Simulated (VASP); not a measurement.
A run of VASP 6.6.1 is set up as follows.

INCAR

```
ALGO = Normal
EDIFF = 1E-6
ENCUT = 600
GGA = PE
GGA_COMPAT = False
ISIF = 2
ISMEAR = 0
ISPIN = 2
LASPH = True
LCHARG = False
LORBIT = 11
LREAL = False
LWAVE = False
MAGMOM = 0 0 1
NBANDS = 26
NELM = 200
PREC = Accurate
SIGMA = 0.1
```

The input KPOINTS:

```
k-points
0
Gamma
  6 6 6
```

File POSCAR:

```
Ga2N
1.0
    0.0000000000      3.0433669800      3.0433669800
    3.0433669800      0.0000000000      3.0433669800
    3.0433669800      3.0433669800      0.0000000000
Ga N
2 1
Direct
    0.2500000000      0.2500000000      0.2500000000
    0.7500000000      0.7500000000      0.7500000000
    0.5000000000      0.5000000000      0.5000000000
```

Potentials or basis: VASP PAW PBE potentials, release 64 (Ga_d, N).

Launch:

```bash
$ cat potpaw_PBE.64/Ga_d/POTCAR potpaw_PBE.64/N/POTCAR > POTCAR
$ mpirun -np 1 vasp_std > vasp.out
```

Question: Estimate the net moment.

Answer: 0.00 μB per cell.

Question: What does it give for the pressure?

Answer: -9.5 GPa.

Caveat: the cell stands under tension.

Time and hardware: the PBE single point behind this (3 atoms in its input) took 75 s of wall time on one MPI rank of Intel Xeon 8481C. The host was shared with other jobs.
